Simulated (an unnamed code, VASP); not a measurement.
One calculation of CdS, two programs

The input POSCAR:

```
CdS
1.0
    4.1500000000      0.0000000000      0.0000000000
   -2.0750000000      3.5940054257      0.0000000000
    0.0000000000      0.0000000000      6.7370000000
Cd S
2 2
Direct
    0.6666666667      0.3333333333      0.5000000000
    0.3333333333      0.6666666667      0.0000000000
    0.6666666667      0.3333333333      0.8750000000
    0.3333333333      0.6666666667      0.3750000000
```

The input INCAR.step1:

```
SYSTEM = CdS
  PREC = Accurate
  ENCUT = 550
  ISMEAR = -1
  SIGMA = 0.05
  LREAL = .False.
  LASPH = .True.
  NELM = 200
  LNONCOLLINEAR = .True.
  MAGMOM = 0 0 0 0 0 0 0 0 0 0 0 0
  LSORBIT = .True.
  GGA_COMPAT = .False.
  NBANDS = 50
  GGA = PE
  ALGO = Normal
  EDIFF = 1E-5
  LWAVE = .True.
  LCHARG = .False.
```

The input INCAR.step2:

```
SYSTEM = CdS
  PREC = Accurate
  ENCUT = 550
  EDIFF = 1E-6
  ISMEAR = -1
  SIGMA = 0.05
  LREAL = .False.
  LASPH = .True.
  NELM = 200
  ALGO = Normal
  ISIF = 2
  LWAVE = .False.
  LCHARG = .True.
  LNONCOLLINEAR = .True.
  MAGMOM = 0 0 0 0 0 0 0 0 0 0 0 0
  LORBIT = 11
  LSORBIT = .True.
  GGA_COMPAT = .False.
  LORBMOM = .True.
  METAGGA = R2SCAN
  LMIXTAU = .True.
  LVHAR = .True.
  NBANDS = 50
  ISTART = 1
```

KPOINTS

```
regular mesh
0
Gamma
  7 7 4
  0 0 0
```

The input input.yaml:

```yaml
crystal:
  lattice:
    - [4.15, 0.0, 0.0]
    - [-2.075, 3.5940054257, 0.0]
    - [0.0, 0.0, 6.737]
  atoms:
    - { symbol: Cd, position: [0.6666666667, 0.3333333333, 0.5] }
    - { symbol: Cd, position: [0.3333333333, 0.6666666667, 0.0] }
    - { symbol: S, position: [0.6666666667, 0.3333333333, 0.875] }
    - { symbol: S, position: [0.3333333333, 0.6666666667, 0.375] }
hamiltonian:
  xc: r2scan
  pseudopotentials: { kind: paw_fr }
magnetization:
  noncollinear: true
  spin_orbit: true
kpoints:
  mp_grid: { grid: [7, 7, 4] }
scf:
  occupations: { method: fermi_dirac, width: 0.05 }
output:
  forces: true
  stress: true
  eigenvalues: true
  write_density: true
  write_potential: true
  elf: true
  volumetric_format: npy
```

Alike in both runs: task single point; functional r2SCAN; k mesh 7 × 7 × 4; occupations fermi-dirac, width 0.05 eV; non-collinear spin, spin-orbit coupling.

|  | VASP | unnamed code |
| --- | --- | --- |
| version | VASP 6.6.1 | unnamed code |
| potentials or method | VASP PAW PBE potentials, release 64 (Cd, S) | unnamed-code PAW |
| plane-wave cutoff (eV) | 550 | 500 |
| valence electrons in the cell | 36 | 52 |

|  | VASP | unnamed code | unnamed code less VASP |
| --- | --- | --- | --- |
| pressure (GPa) | 1.0 | 0.6 | -0.32 |
| traceless stress, the component that is largest in VASP (GPa) | 0.41 | 0.39 | -0.015 |
| rms of the force components (eV/Å) | 0.041 | 0.041 | -0.0004 |

VASP's potentials were made for PBE, not for r2SCAN. Atom by atom the forces differ by 0.000 eV/Å (rms over components). VASP's potentials hold 36 valence electrons a cell and the unnamed code's 52, so a difference there can come from the potentials and not from the codes.

Noted on the unnamed code's run: odd divisions of the mesh miss points on the zone boundary, where band edges often lie, so the gap on the mesh can be too wide.

Cost of the runs:

|  | VASP | unnamed code |
| --- | --- | --- |
| wall time | not given | 57 s |
| run on | 1 core | 2 threads |
| processor | virtual AMD Turin | Arm Neoverse V1 |
| launch command | `mpirun -np 1 vasp_ncl > vasp.out` | `dft run input.yaml --threads 2 --pin off --max-ram 5120MiB --backend cpu --events-out ev --progress --plain --runs-dir out` |

Each time is that of a single run on a host shared with other jobs, which can slow it. A time includes anything else that the run computed. The unnamed code was a development build. These times show the scale of the cost.
